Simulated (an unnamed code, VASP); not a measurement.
## One calculation of Cd2TeO, two programs

```
O Cd Te
1.0
     4.20513    0.00000    0.00000
     0.00000    4.20513    0.00000
     0.00000    0.00000    5.40071
O Cd Te
1 2 1
Cartesian
  0.0000 0.0000 0.0000
  0.0000 2.1026 4.5360
  2.1026 0.0000 0.8647
  2.1026 2.1026 2.7004
```

Alike in both runs: task single point; functional r2SCAN; k mesh 6 × 6 × 4; occupations fermi-dirac, width 0.02 eV; no spin polarisation.

```csv
,VASP,unnamed code
version,VASP 6.6.1,unnamed code
potentials or method,"VASP PAW PBE potentials, release 64 (O, Cd, Te)","plane waves, PAW"
plane-wave cutoff (eV),520,500
valence electrons in the cell,36,62
```

|  | VASP | unnamed code | unnamed code less VASP |
| --- | --- | --- | --- |
| pressure (GPa) | 0.5 | 0.0 | -0.49 |
| rms of the force components (eV/Å) | 0.020 | 0.001 | -0.0193 |

VASP's potentials were made for PBE, not for r2SCAN. The functional is the same, so the differences come from potentials, cutoffs and numerics. VASP's potentials hold 36 valence electrons a cell and the unnamed code's 62, so a difference there can come from the potentials and not from the codes.

Spin-orbit coupling is off throughout.

Time and hardware:

- unnamed code: 8.4 s of wall time on 2 threads of an Arm Neoverse V2, started by `dft run input.yaml --threads 2 --pin off --max-ram 2764MiB --backend cpu --events-out ev --progress --plain --runs-dir out`.

Each time is that of a single run on a shared host, so it is rough. A time includes anything else that the run computed. The unnamed code was a development build. These times show the scale of the cost.
